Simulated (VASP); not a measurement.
# TlBr (Pm-3m) in VASP: further runs

The runs below take TlBr through single point, with LDA.

Everything below comes from runs of VASP 6.6.1. Logs are shortened: lines on timing, memory, paths and dates and some standing lists are left out, and cuts for length are marked.

### 1 The cell of the first run

It takes space group Pm-3m (No. 221, cubic). The conventional cell has a = 3.953 Å, b = 3.953 Å, c = 3.953 Å, α = 90.00°, β = 90.00°, γ = 90.00°. Tl (site symmetry m-3m) has 8 Br at 3.42 Å and 6 Tl at 3.95 Å within 4.5 Å. Within 4.5 Å of Br (site symmetry m-3m) lie 8 Tl at 3.42 Å and 6 Br at 3.95 Å.

### 2 Single point, LDA

The input, INCAR:

```
  PREC = Accurate
  ENCUT = 500
  EDIFF = 1E-6
  ISMEAR = -1
  SIGMA = 0.05
  LREAL = False
  LASPH = True
  NELM = 120
  ALGO = Normal
  ISIF = 2
  LWAVE = False
  LCHARG = True
  LELF = True
  LVHAR = True
  NBANDS = 17
  GGA_COMPAT = False
```

The input, KPOINTS:

```
regular mesh
0
Gamma
  7 7 7
```

The input, POSCAR:

```
TlBr
1.0
    3.9532877857      0.0000000000      0.0000000000
    0.0000000000      3.9532877857      0.0000000000
    0.0000000000      0.0000000000      3.9532877857
Tl Br
1 1
Direct
    0.0000000000      0.0000000000      0.0000000000
    0.5000000000      0.5000000000      0.5000000000
```

Potentials or basis: VASP PAW LDA potentials, release 64 (Tl_d, Br).

Run with:

```bash
$ cat potpaw_LDA.64/Tl_d/POTCAR potpaw_LDA.64/Br/POTCAR > POTCAR
$ mpirun -np 1 vasp_std > vasp.out
```

OUTCAR:

```text
PREC = Accurate
   ENCUT = 500
   EDIFF = 1E-6
   ISMEAR = -1
   LREAL = False
   LASPH = True
   NELM = 120
   ISIF = 2

 ion  position               nearest neighbor table
   1  0.000  0.000  0.000-   2 3.42   2 3.42   2 3.42   2 3.42   2 3.42   2 3.42   2 3.42   2 3.42

   2  0.500  0.500  0.500-   1 3.42   1 3.42   1 3.42   1 3.42   1 3.42   1 3.42   1 3.42   1 3.42

  LATTYP: Found a simple cubic cell.
 ALAT       =     3.9532877857

  Lattice vectors:

 A1 = (   3.9532877857,   0.0000000000,   0.0000000000)
 A2 = (   0.0000000000,   3.9532877857,   0.0000000000)
 A3 = (   0.0000000000,   0.0000000000,   3.9532877857)

Analysis of symmetry for initial positions (statically):
=====================================================================
 Subroutine PRICEL returns:
 Original cell was already a primitive cell.

 Routine SETGRP: Setting up the symmetry group for a
 simple cubic supercell.

 Subroutine GETGRP returns: Found 48 space group operations
 (whereof 48 operations were pure point group operations)
 out of a pool of 48 trial point group operations.

The static configuration has the point symmetry O_h .

Analysis of symmetry for dynamics (positions and initial velocities):
=====================================================================
 Subroutine PRICEL returns:
 Original cell was already a primitive cell.

 Routine SETGRP: Setting up the symmetry group for a
 simple cubic supercell.

 Subroutine GETGRP returns: Found 48 space group operations
 (whereof 48 operations were pure point group operations)
 out of a pool of 48 trial point group operations.

The dynamic configuration has the point symmetry O_h .

 Subroutine INISYM returns: Found 48 space group operations
 (whereof 48 operations are pure point group operations),
 and found     1 'primitive' translations

----------------------------------------------------------------------------------------

                                     Primitive cell

  volume of cell :      61.7839

  direct lattice vectors                    reciprocal lattice vectors
     3.953287786  0.000000000  0.000000000     0.252954010  0.000000000  0.000000000
     0.000000000  3.953287786  0.000000000     0.000000000  0.252954010  0.000000000
     0.000000000  0.000000000  3.953287786     0.000000000  0.000000000  0.252954010

  length of vectors
     3.953287786  3.953287786  3.953287786     0.252954010  0.252954010  0.252954010

  position of ions in fractional coordinates (direct lattice)
     0.000000000  0.000000000  0.000000000
     0.500000000  0.500000000  0.500000000

  ion indices of the primitive-cell ions
   primitive index   ion index
                 1           1
                 2           2

----------------------------------------------------------------------------------------

 KPOINTS: regular mesh

Automatic generation of k-mesh.
 Grid dimensions read from file:
 generate k-points for:    7    7    7

 Generating k-lattice:

  Cartesian coordinates                     Fractional coordinates (reciprocal lattice)
     0.036136287  0.000000000  0.000000000     0.142857143  0.000000000  0.000000000
     0.000000000  0.036136287  0.000000000     0.000000000  0.142857143  0.000000000
     0.000000000  0.000000000  0.036136287     0.000000000  0.000000000  0.142857143

  Length of vectors
     0.036136287  0.036136287  0.036136287

  Shift w.r.t. Gamma in fractional coordinates (k-lattice)
     0.000000000  0.000000000  0.000000000

 Subroutine IBZKPT returns following result:
 ===========================================

 Found     20 irreducible k-points:

 Following reciprocal coordinates:
            Coordinates               Weight
  0.000000  0.000000  0.000000      1.000000
  0.142857  0.000000  0.000000      6.000000
  0.285714  0.000000  0.000000      6.000000
  0.428571  0.000000  0.000000      6.000000
  0.142857  0.142857  0.000000     12.000000
  0.285714  0.142857  0.000000     24.000000
[... 12 lines left out ...]
  0.428571  0.428571  0.285714     24.000000
  0.428571  0.428571  0.428571      8.000000
   k-points           NKPTS =     20   k-points in BZ     NKDIM =     20   number of bands    NBANDS=     17
   number of dos      NEDOS =    301   number of ions     NIONS =      2
   total plane-waves  NPLWV =  27000
   dimension x,y,z NGX =    30 NGY =   30 NGZ =   30
   dimension x,y,z NGXF=    60 NGYF=   60 NGZF=   60
   ions per type =               1   1
   NGX,Y,Z   is equivalent  to a cutoff of  12.62, 12.62, 12.62 a.u.
   NGXF,Y,Z  is equivalent  to a cutoff of  25.23, 25.23, 25.23 a.u.
 SYSTEM =  unknown system
   PREC   = accura    normal or accurate (medium, high low for compatibility)
   ISTART =      0    job   : 0-new  1-cont  2-samecut
   ICHARG =      2    charge: 1-file 2-atom 10-const
   ISPIN  =      1    spin polarized calculation?
   LNONCOLLINEAR =      F non collinear calculations
   LSORBIT =      F    spin-orbit coupling
   LASPH  =      T    aspherical Exc in radial PAW
   ENCUT  =  500.0 eV  36.75 Ry    6.06 a.u.   7.21  7.21  7.21*2*pi/ulx,y,z
   NELM   =    120;   NELMIN=  2; NELMDL= -5     # of ELM steps
   EDIFF  = 0.1E-05   stopping-criterion for ELM
   LREAL  =      F    real-space projection
   EDIFFG = 0.1E-04   stopping-criterion for IOM
   NSW    =      0    number of steps for IOM
   IBRION =     -1    ionic relax: 0-MD 1-quasi-New 2-CG
   NFREE  =      0    steps in history (QN), initial steepest desc. (CG)
   ISIF   =      2    stress and relaxation
   ISYM   =      2    0-nonsym 1-usesym 2-fastsym
   POTIM  = 0.5000    time-step for ionic-motion
   TEBEG  =    0.0;   TEEND  =   0.0 temperature during run
   PSTRESS=    0.0 pullay stress
   NELECT =      20.0000    total number of electrons
   NUPDOWN=      -1.0000    fix difference up-down
   EMIN   =  10.00;   EMAX   =-10.00  energy-range for DOS
   EFERMI =   0.00;   METHOD = LEGACY
   ISMEAR =    -1;   SIGMA  =   0.05  broadening in eV -4-tet -1-fermi 0-gaus
   EFERMI_NEDOS =   21; number of points for ismear=-14 and -15
   IALGO  =     38    algorithm
   IMIX   =      4    mixing-type and parameters
     AMIX     =   0.40;   BMIX     =  1.00
     AMIX_MAG =   1.60;   BMIX_MAG =  1.00
  volume/ion in A,a.u.               =      30.89       208.47
  Fermi-wavevector in a.u.,A,eV,Ry     =   1.124069  2.124183 17.191392  1.263532
  Thomas-Fermi vector in A             =   2.260739
   LORBIT       =      0    0 simple, 1 ext, 2 COOP (PROOUT), +10 PAW based schemes
   GGA     = CA    functional components
   LHFCALC =     F    Hartree Fock is set to
   AEXX    =    0.0000 exact exchange contribution
   IVDW    =     0    specifies the selected vdW correction
   LEPSILON=     F    determine dielectric tensor
   LRPA    =     F    only Hartree local field effects (RPA)
 non-spin polarized calculation
  energy-cutoff  :      500.00
  volume of cell :       61.78
 maximum number of plane-waves:      1588
 NGX is ok and might be reduce to    30
   NGX = 15   NGY = 15   NGZ = 15

 number of electron      20.0000002 magnetization

 Free energy of the ion-electron system (eV)
  ---------------------------------------------------
  ext. energy  EPLUGINS =         0.00000000
  ---------------------------------------------------
  free energy    TOTEN  =        -6.51794052 eV

  energy without entropy =       -6.51794052  energy(sigma->0) =       -6.51794052

 E-fermi :   3.2530     XC(G=0):  -9.4741

 val. band max:        2.2424329319   @ k =   0.4286   0.0000   0.0000
 cond. band min:       4.3362775393   @ k =   0.4286   0.0000   0.0000
 fundamental gap:      2.0938446073
 Fermi energy:         3.2530489095

 k-point     1 :       0.0000    0.0000    0.0000
  band No.  band energies     occupation
      1     -11.4361      2.00000
      2      -7.6950      2.00000
      3      -7.6950      2.00000
      4      -7.5052      2.00000
      5      -7.5052      2.00000
      6      -7.5052      2.00000
[... 9 lines left out ...]
     16      13.6230      0.00000
     17      15.8598      0.00000

 k-point     2 :       0.1429    0.0000    0.0000
  band No.  band energies     occupation
      1     -11.3901      2.00000
      2      -7.6928      2.00000
      3      -7.6680      2.00000
      4      -7.5181      2.00000
      5      -7.5181      2.00000
      6      -7.5041      2.00000
[... 9 lines left out ...]
     16      14.7192      0.00000
     17      15.5184      0.00000

 k-point     3 :       0.2857    0.0000    0.0000
  band No.  band energies     occupation
      1     -11.2823      2.00000
      2      -7.6878      2.00000
      3      -7.6090      2.00000
      4      -7.5467      2.00000
      5      -7.5467      2.00000
      6      -7.5015      2.00000
[... 9 lines left out ...]
     16      13.9360      0.00000
     17      15.6981      0.00000

 k-point     4 :       0.4286    0.0000    0.0000
  band No.  band energies     occupation
      1     -11.1909      2.00000
      2      -7.6838      2.00000
      3      -7.5693      2.00000
      4      -7.5693      2.00000
      5      -7.5643      2.00000
      6      -7.4994      2.00000
[... 9 lines left out ...]
     16      14.7909      0.00000
     17      15.9233      0.00000
[... 263 lines left out ...]
      1     -11.0113      2.00000
      2      -7.6193      2.00000
      3      -7.5882      2.00000
      4      -7.5396      2.00000
      5      -7.5391      2.00000
      6      -7.4868      2.00000
[... 9 lines left out ...]
     16      13.6154      0.00000
     17      17.0483      0.00000

 k-point    19 :       0.4286    0.4286    0.2857
  band No.  band energies     occupation
      1     -10.9524      2.00000
      2      -7.6237      2.00000
      3      -7.6142      2.00000
      4      -7.5737      2.00000
      5      -7.5122      2.00000
      6      -7.4544      2.00000
[... 9 lines left out ...]
     16      14.1697      0.00000
     17      17.5621      0.00000

 k-point    20 :       0.4286    0.4286    0.4286
  band No.  band energies     occupation
      1     -10.8840      2.00000
      2      -7.6479      2.00000
      3      -7.6479      2.00000
      4      -7.6244      2.00000
      5      -7.4531      2.00000
      6      -7.4531      2.00000
[... 9 lines left out ...]
     16      14.7001      0.00000
     17      18.8298      0.00000

------------------------ aborting loop because EDIFF is reached ----------------------------------------

  FORCE on cell =-STRESS in cart. coord.  units (eV):
  Direction    XX          YY          ZZ          XY          YZ          ZX
  --------------------------------------------------------------------------------------
  -------------------------------------------------------------------------------------
  Total       -0.8978582     -0.8978582     -0.8978582     -0.0000000      0.0000000      0.0000000
  in kB      -23.2832205    -23.2832205    -23.2832205     -0.0000000      0.0000000      0.0000000
  external PRESSURE =     -23.2832205 kB  Pullay stress =       0.0000000 kB

 VOLUME and BASIS-vectors are now :
 -----------------------------------------------------------------------------
  energy-cutoff  :      500.00
  volume of cell :       61.78
      direct lattice vectors                 reciprocal lattice vectors
     3.953287786  0.000000000  0.000000000     0.252954010  0.000000000  0.000000000
     0.000000000  3.953287786  0.000000000     0.000000000  0.252954010  0.000000000
     0.000000000  0.000000000  3.953287786     0.000000000  0.000000000  0.252954010

 POSITION                                       TOTAL-FORCE (eV/Angst)
 -----------------------------------------------------------------------------------
      0.00000      0.00000      0.00000         0.000000      0.000000      0.000000
      1.97664      1.97664      1.97664         0.000000      0.000000      0.000000
 -----------------------------------------------------------------------------------
    total drift:                                0.000000     -0.000000     -0.000000

  FREE ENERGIE OF THE ION-ELECTRON SYSTEM (eV)
  ---------------------------------------------------
  free  energy   TOTEN  =        -6.5179405165 eV

  energy  without entropy=       -6.5179405164  energy(sigma->0) =       -6.51794052
```

It took 13 s on 1 thread of Intel Xeon 8259CL, shared host; peak memory 0.16 GiB.

What came out:

```yaml
Free_energy: -6.5179 eV
Pressure: -2.3 GPa
Band_gap_on_the_k_mesh: 2.09 eV
```

Caveat: spin-orbit coupling is left out, which moves the levels of the heavy elements; an odd mesh through Γ misses points on the zone boundary, where band edges can lie.

### 3 Single point, LDA

This run uses another cell than the first one, of 31.52 Å³/atom.

The input, INCAR:

```
  ALGO = Normal
  EDIFF = 1E-6
  ENCUT = 500
  GGA_COMPAT = F
  ISIF = 2
  ISMEAR = -1
  LASPH = T
  LCHARG = F
  LREAL = F
  LWAVE = F
  NBANDS = 17
  NELM = 120
  PREC = Accurate
  SIGMA = 0.05
```

The input, KPOINTS:

```
k-points
0
Gamma
  7 7 7
```

The input, POSCAR:

```
TlBr
1.0
    3.9800000000      0.0000000000      0.0000000000
    0.0000000000      3.9800000000      0.0000000000
    0.0000000000      0.0000000000      3.9800000000
Tl Br
1 1
Direct
    0.0000000000      0.0000000000      0.0000000000
    0.5000000000      0.5000000000      0.5000000000
```

Potentials or basis: VASP PAW LDA potentials, release 64 (Tl_d, Br).

Run with:

```bash
$ cat potpaw_LDA.64/Tl_d/POTCAR potpaw_LDA.64/Br/POTCAR > POTCAR
$ mpirun -np 1 vasp_std > vasp.out
```

OUTCAR:

```text
EDIFF = 1E-6
   ENCUT = 500
   ISIF = 2
   ISMEAR = -1
   LASPH = T
   LREAL = F
   NELM = 120
   PREC = Accurate

 ion  position               nearest neighbor table
   1  0.000  0.000  0.000-   2 3.45   2 3.45   2 3.45   2 3.45   2 3.45   2 3.45   2 3.45   2 3.45

   2  0.500  0.500  0.500-   1 3.45   1 3.45   1 3.45   1 3.45   1 3.45   1 3.45   1 3.45   1 3.45

  LATTYP: Found a simple cubic cell.
 ALAT       =     3.9800000000

  Lattice vectors:

 A1 = (   3.9800000000,   0.0000000000,   0.0000000000)
 A2 = (   0.0000000000,   3.9800000000,   0.0000000000)
 A3 = (   0.0000000000,   0.0000000000,   3.9800000000)

Analysis of symmetry for initial positions (statically):
=====================================================================
 Subroutine PRICEL returns:
 Original cell was already a primitive cell.

 Routine SETGRP: Setting up the symmetry group for a
 simple cubic supercell.

 Subroutine GETGRP returns: Found 48 space group operations
 (whereof 48 operations were pure point group operations)
 out of a pool of 48 trial point group operations.
[... 154 lines left out ...]
  free energy    TOTEN  =        -6.49835127 eV

  energy without entropy =       -6.49835127  energy(sigma->0) =       -6.49835127

 E-fermi :   3.1338     XC(G=0):  -9.3817

 val. band max:        2.0310488741   @ k =   0.4286   0.0000   0.0000
 cond. band min:       4.1495222041   @ k =   0.4286   0.0000   0.0000
 fundamental gap:      2.1184733300
 Fermi energy:         3.1337594876

 k-point     1 :       0.0000    0.0000    0.0000
  band No.  band energies     occupation
      1     -11.5382      2.00000
      2      -7.8745      2.00000
      3      -7.8745      2.00000
      4      -7.6956      2.00000
      5      -7.6956      2.00000
      6      -7.6956      2.00000
[... 377 lines left out ...]
      4      -7.8060      2.00000
      5      -7.6474      2.00000
      6      -7.6474      2.00000
[... 9 lines left out ...]
     16      14.3801      0.00000
     17      18.4657      0.00000

------------------------ aborting loop because EDIFF is reached ----------------------------------------

  FORCE on cell =-STRESS in cart. coord.  units (eV):
  Direction    XX          YY          ZZ          XY          YZ          ZX
  --------------------------------------------------------------------------------------
  -------------------------------------------------------------------------------------
  Total       -1.0730680     -1.0730680     -1.0730680      0.0000000      0.0000000      0.0000000
  in kB      -27.2702172    -27.2702172    -27.2702172      0.0000000      0.0000000      0.0000000
  external PRESSURE =     -27.2702172 kB  Pullay stress =       0.0000000 kB

 VOLUME and BASIS-vectors are now :
 -----------------------------------------------------------------------------
  energy-cutoff  :      500.00
  volume of cell :       63.04
      direct lattice vectors                 reciprocal lattice vectors
     3.980000000  0.000000000  0.000000000     0.251256281  0.000000000  0.000000000
     0.000000000  3.980000000  0.000000000     0.000000000  0.251256281  0.000000000
     0.000000000  0.000000000  3.980000000     0.000000000  0.000000000  0.251256281

 POSITION                                       TOTAL-FORCE (eV/Angst)
 -----------------------------------------------------------------------------------
      0.00000      0.00000      0.00000         0.000000      0.000000      0.000000
      1.99000      1.99000      1.99000         0.000000      0.000000      0.000000
 -----------------------------------------------------------------------------------
    total drift:                                0.000000     -0.000000     -0.000000

  FREE ENERGIE OF THE ION-ELECTRON SYSTEM (eV)
  ---------------------------------------------------
  free  energy   TOTEN  =        -6.4983512677 eV

  energy  without entropy=       -6.4983512676  energy(sigma->0) =       -6.49835127
```

OSZICAR:

```text
N       E                     dE             d eps       ncg     rms          rms(c)
DAV:   1     0.950282612096E+02    0.95028E+02   -0.94954E+03   696   0.986E+02
DAV:   2    -0.298865245354E+01   -0.98017E+02   -0.94599E+02   832   0.220E+02
DAV:   3    -0.672130982393E+01   -0.37327E+01   -0.37231E+01   799   0.373E+01
DAV:   4    -0.674306156983E+01   -0.21752E-01   -0.21749E-01   859   0.338E+00
DAV:   5    -0.674327326587E+01   -0.21170E-03   -0.21169E-03   842   0.328E-01    0.274E+00
DAV:   6    -0.652639273132E+01    0.21688E+00   -0.34023E-01   712   0.293E+00    0.167E+00
DAV:   7    -0.650138306472E+01    0.25010E-01   -0.89624E-02   766   0.132E+00    0.882E-01
DAV:   8    -0.649867772160E+01    0.27053E-02   -0.13899E-02   728   0.690E-01    0.174E-01
DAV:   9    -0.649832112307E+01    0.35660E-03   -0.12341E-03   757   0.182E-01    0.695E-02
DAV:  10    -0.649835794459E+01   -0.36822E-04   -0.18688E-04   729   0.674E-02    0.325E-02
DAV:  11    -0.649835115698E+01    0.67876E-05   -0.22936E-05   760   0.270E-02    0.111E-02
DAV:  12    -0.649835126769E+01   -0.11070E-06   -0.12197E-06   654   0.638E-03
   1 F= -.64983513E+01 E0= -.64983513E+01  d E =-.787583E-10
```

stdout:

```text
POSCAR found type information on POSCAR TlBr
 POSCAR found :  2 types and       2 ions
 scaLAPACK will be used
 LDA part: xc-table for (Slater(with rela. corr.)+CA(PZ))
 , standard interpolation
 POSCAR, INCAR and KPOINTS ok, starting setup
 FFT: planning ... GRIDC
 FFT: planning ... GRID_SOFT
 FFT: planning ... GRID
 WAVECAR not read
 entering main loop
```

It took 13 s on 1 thread of Intel Xeon 8259CL, shared host; peak memory 0.15 GiB.

What came out:

```
Free energy            : -6.4984 eV
Pressure               : -2.7 GPa
Band gap on the k mesh : 2.12 eV
```

Levels at points of the mesh, in eV from the valence-band top:
```tsv
k point	band 7	band 8	band 9	band 10	band 11	band 12	band 13	band 14
(0.00, 0.00, 0.00)	-4.59	-1.13	-1.13	-1.13	7.02	7.02	7.26	7.26
```

Caveat: spin-orbit coupling is left out, which moves the levels of the heavy elements; an odd mesh through Γ misses points on the zone boundary, where band edges can lie. As with any semilocal functional, this LDA gap is likely too small.

(Part 1 of 2 ends here.)
